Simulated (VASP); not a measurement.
# BAs (Pmmn) in VASP: single point with PBE

Aim: the single point of BAs with PBE.

Program: VASP 6.6.1. These are calculated values, not measurements. Logs are shortened: lines on timing, memory, paths and dates and some standing lists are left out, and cuts for length are marked.

### 1 The cell of the first run

The typed cell holds 4 atoms: a = 2.865 Å, b = 4.463 Å, c = 4.185 Å, α = 90.00°, β = 90.00°, γ = 90.00°.

The cell was generated, and may not be a known phase.

### 2 Single point, PBE

INCAR

```
SYSTEM = BAs
ALGO     = Normal         ! electronic algorithm
EDIFF    = 1E-6           ! SCF threshold, eV
ENCUT    = 560            ! plane-wave cutoff, eV
GGA      = PE             ! functional
GGA_COMPAT= .FALSE.      
ISIF     = 2              ! what is computed and relaxed
ISMEAR   = 0              ! smearing method
LASPH    = .TRUE.         ! aspherical terms in the spheres
LCHARG   = .FALSE.        ! write CHGCAR
LREAL    = .FALSE.        ! projectors in reciprocal space
LWAVE    = .FALSE.        ! write WAVECAR
NBANDS   = 26             ! bands
NELM     = 120            ! most SCF steps
PREC     = Accurate       ! precision mode
SIGMA    = 0.2            ! smearing width, eV
```

KPOINTS

```
k-points
0
G
  7 4 5
  0 0 0
```

POSCAR

```
BAs
1.0
    2.8650027242      0.0000000000      0.0000000000
    0.0000000000      4.4629386776      0.0000000000
    0.0000000000      0.0000000000      4.1848466332
B As
2 2
Direct
    0.0000000000      0.5000000000      1.0003519644
    0.5000000000      0.0000000000     -0.0003519644
    0.0000000000      0.5000000000      0.5002763995
    0.5000000000      0.0000000000      0.4997236005
```

Potentials or basis: VASP PAW PBE potentials, release 64 (B, As_d).

Run with:

```sh
$ cat potpaw_PBE.64/B/POTCAR potpaw_PBE.64/As_d/POTCAR > POTCAR
$ mpirun -np 1 vasp_std > vasp.out
```

OUTCAR:

```text
SYSTEM = BAs
   EDIFF = 1E-6
   ENCUT = 560
   GGA = PE
   ISIF = 2
   ISMEAR = 0
   LASPH = .TRUE.
   LREAL = .FALSE.
   NELM = 120
   PREC = Accurate

 ion  position               nearest neighbor table
   1  0.000  0.500  0.000-   3 2.09   3 2.09
   2  0.500  0.000  1.000-   4 2.09   4 2.09
   3  0.000  0.500  0.500-   1 2.09   1 2.09   4 2.65   4 2.65   4 2.65   4 2.65
   4  0.500  0.000  0.500-   2 2.09   2 2.09   3 2.65   3 2.65   3 2.65   3 2.65

  LATTYP: Found a simple orthorhombic cell.
 ALAT       =     2.8650027242
 B/A-ratio  =     1.4606780642
 C/A-ratio  =     1.5577432579

  Lattice vectors:

 A1 = (  -2.8650027242,   0.0000000000,   0.0000000000)
 A2 = (   0.0000000000,   0.0000000000,   4.1848466332)
 A3 = (   0.0000000000,   4.4629386776,   0.0000000000)

Analysis of symmetry for initial positions (statically):
=====================================================================
 Subroutine PRICEL returns:
 Original cell was already a primitive cell.

 Routine SETGRP: Setting up the symmetry group for a
 simple orthorhombic supercell.

 Subroutine GETGRP returns: Found  8 space group operations
 (whereof  4 operations were pure point group operations)
 out of a pool of  8 trial point group operations.

The static configuration has the point symmetry C_2v.
 The point group associated with its full space group is D_2h.

Analysis of symmetry for dynamics (positions and initial velocities):
=====================================================================
 Subroutine PRICEL returns:
 Original cell was already a primitive cell.

 Routine SETGRP: Setting up the symmetry group for a
 simple orthorhombic supercell.

 Subroutine GETGRP returns: Found  8 space group operations
 (whereof  4 operations were pure point group operations)
 out of a pool of  8 trial point group operations.

The dynamic configuration has the point symmetry C_2v.
 The point group associated with its full space group is D_2h.

 Subroutine INISYM returns: Found  8 space group operations
 (whereof  4 operations are pure point group operations),
 and found     1 'primitive' translations

----------------------------------------------------------------------------------------

                                     Primitive cell

  volume of cell :      53.5088

  direct lattice vectors                    reciprocal lattice vectors
     2.865002724  0.000000000  0.000000000     0.349039808  0.000000000  0.000000000
     0.000000000  4.462938678  0.000000000     0.000000000  0.224067609  0.000000000
[... 86 lines left out ...]
   LASPH  =      T    aspherical Exc in radial PAW
   ENCUT  =  560.0 eV  41.16 Ry    6.42 a.u.   5.53  8.61  8.07*2*pi/ulx,y,z
   NELM   =    120;   NELMIN=  2; NELMDL= -5     # of ELM steps
   EDIFF  = 0.1E-05   stopping-criterion for ELM
   LREAL  =      F    real-space projection
   EDIFFG = 0.1E-04   stopping-criterion for IOM
   NSW    =      0    number of steps for IOM
   IBRION =     -1    ionic relax: 0-MD 1-quasi-New 2-CG
   NFREE  =      0    steps in history (QN), initial steepest desc. (CG)
   ISIF   =      2    stress and relaxation
   ISYM   =      2    0-nonsym 1-usesym 2-fastsym
   POTIM  = 0.5000    time-step for ionic-motion
   TEBEG  =    0.0;   TEEND  =   0.0 temperature during run
   PSTRESS=    0.0 pullay stress
   NELECT =      36.0000    total number of electrons
   NUPDOWN=      -1.0000    fix difference up-down
   EMIN   =  10.00;   EMAX   =-10.00  energy-range for DOS
   EFERMI =   0.00;   METHOD = LEGACY
   ISMEAR =     0;   SIGMA  =   0.20  broadening in eV -4-tet -1-fermi 0-gaus
   EFERMI_NEDOS =   21; number of points for ismear=-14 and -15
   IALGO  =     38    algorithm
   IMIX   =      4    mixing-type and parameters
     AMIX     =   0.40;   BMIX     =  1.00
     AMIX_MAG =   1.60;   BMIX_MAG =  1.00
  volume/ion in A,a.u.               =      13.38        90.27
  Fermi-wavevector in a.u.,A,eV,Ry     =   1.434500  2.710812 27.997929  2.057790
  Thomas-Fermi vector in A             =   2.553901
   LORBIT       =      0    0 simple, 1 ext, 2 COOP (PROOUT), +10 PAW based schemes
   GGA     = PE    functional components
   LHFCALC =     F    Hartree Fock is set to
   AEXX    =    0.0000 exact exchange contribution
   IVDW    =     0    specifies the selected vdW correction
   LEPSILON=     F    determine dielectric tensor
   LRPA    =     F    only Hartree local field effects (RPA)
 non-spin polarized calculation
 Gauss-broadening in eV      SIGMA  =   0.20
  energy-cutoff  :      560.00
  volume of cell :       53.51
 maximum number of plane-waves:      1638
 NGX is ok and might be reduce to    24

 number of electron      36.0000016 magnetization

 Free energy of the ion-electron system (eV)
  ---------------------------------------------------
  ext. energy  EPLUGINS =         0.00000000
  ---------------------------------------------------
  free energy    TOTEN  =       -17.28228482 eV

  energy without entropy =      -17.25106461  energy(sigma->0) =      -17.26667471

 E-fermi :   5.0547     XC(G=0): -11.6050

 val. band max:        5.0475640243   @ k =   0.0000   0.5000   0.4000
 cond. band min:       5.0621814054   @ k =   0.2857   0.0000   0.4000
 fundamental gap:      0.0146173811
 Fermi energy:         5.0547493381

 k-point     1 :       0.0000    0.0000    0.0000
  band No.  band energies     occupation
      1     -31.2504      2.00000
      2     -31.2336      2.00000
      3     -31.1967      2.00000
      4     -31.1604      2.00000
      5     -31.1437      2.00000
      6     -31.1201      2.00000
[... 685 lines left out ...]
     25      12.0175      0.00000
     26      12.0175      0.00000

 [... further k-points ...]
[... 5 lines left out ...]
  --------------------------------------------------------------------------------------
  -------------------------------------------------------------------------------------
  Total       -0.0438206     -0.0853013     -0.2985624      0.0000000      0.0000000      0.0000000
  in kB       -1.3120879     -2.5541161     -8.9396446      0.0000000      0.0000000      0.0000000
  external PRESSURE =      -4.2686162 kB  Pullay stress =       0.0000000 kB

 VOLUME and BASIS-vectors are now :
 -----------------------------------------------------------------------------
  energy-cutoff  :      560.00
  volume of cell :       53.51
      direct lattice vectors                 reciprocal lattice vectors
     2.865002724  0.000000000  0.000000000     0.349039808  0.000000000  0.000000000
     0.000000000  4.462938678  0.000000000     0.000000000  0.224067609  0.000000000
     0.000000000  0.000000000  4.184846633     0.000000000  0.000000000  0.238957383

 POSITION                                       TOTAL-FORCE (eV/Angst)
 -----------------------------------------------------------------------------------
      0.00000      2.23147      0.00147         0.000000      0.000000     -0.011509
      1.43250      0.00000      4.18337         0.000000      0.000000      0.011509
      0.00000      2.23147      2.09358         0.000000      0.000000     -0.000397
      1.43250      0.00000      2.09127         0.000000      0.000000      0.000397
 -----------------------------------------------------------------------------------
    total drift:                                0.000000      0.000000      0.000000

  FREE ENERGIE OF THE ION-ELECTRON SYSTEM (eV)
  ---------------------------------------------------
  free  energy   TOTEN  =       -17.2822848154 eV

  energy  without entropy=      -17.2510646110  energy(sigma->0) =      -17.26667471
```

OSZICAR:

```text
N       E                     dE             d eps       ncg     rms          rms(c)
DAV:   1     0.248800062927E+03    0.24880E+03   -0.16357E+04  2648   0.659E+03
DAV:   2     0.210745580634E+02   -0.22773E+03   -0.21852E+03  1912   0.864E+02
DAV:   3    -0.157688591576E+02   -0.36843E+02   -0.35896E+02  2160   0.153E+02
DAV:   4    -0.175541930999E+02   -0.17853E+01   -0.17663E+01  2214   0.380E+01
DAV:   5    -0.175875358383E+02   -0.33343E-01   -0.33276E-01  2214   0.619E+00    0.577E+00
DAV:   6    -0.173049336467E+02    0.28260E+00   -0.88758E-01  2552   0.608E+00    0.331E+00
DAV:   7    -0.172871805532E+02    0.17753E-01   -0.86675E-02  2524   0.238E+00    0.158E+00
DAV:   8    -0.172820653128E+02    0.51152E-02   -0.14255E-02  2684   0.166E+00    0.149E-01
DAV:   9    -0.172822738954E+02   -0.20858E-03   -0.17281E-03  2378   0.399E-01    0.703E-02
DAV:  10    -0.172822820789E+02   -0.81835E-05   -0.17793E-04  2666   0.143E-01    0.175E-02
DAV:  11    -0.172822839914E+02   -0.19125E-05   -0.14731E-05  2370   0.563E-02    0.945E-03
DAV:  12    -0.172822850837E+02   -0.10923E-05   -0.28184E-06  1490   0.300E-02    0.172E-03
DAV:  13    -0.172822848154E+02    0.26828E-06   -0.48600E-07  1232   0.108E-02
   1 F= -.17282285E+02 E0= -.17266675E+02  d E =-.312202E-01
```

stdout:

```text
POSCAR found type information on POSCAR B As
 POSCAR found :  2 types and       4 ions
 scaLAPACK will be used
 LDA part: xc-table for (Slater+PW92), standard interpolation
 POSCAR, INCAR and KPOINTS ok, starting setup
 FFT: planning ... GRIDC
 FFT: planning ... GRID_SOFT
 FFT: planning ... GRID
 WAVECAR not read
 entering main loop
```

It took 37 s on 1 thread of AMD EPYC 7R13 (Zen 3), shared host; peak memory 0.16 GiB.

What came out:

| Item | Value |
| --- | --- |
| Free energy | -17.2823 eV |
| Pressure | -0.4 GPa |
| Largest force | 0.012 eV/Å |
| Band gap on the k mesh | zero (bands 18 and 19 overlap by 3.32 eV) |

Forces on the atoms (eV/Å):
```
B    0.000  0.000 -0.012
B    0.000  0.000  0.012
As   0.000  0.000  0.000
As   0.000  0.000  0.000
```
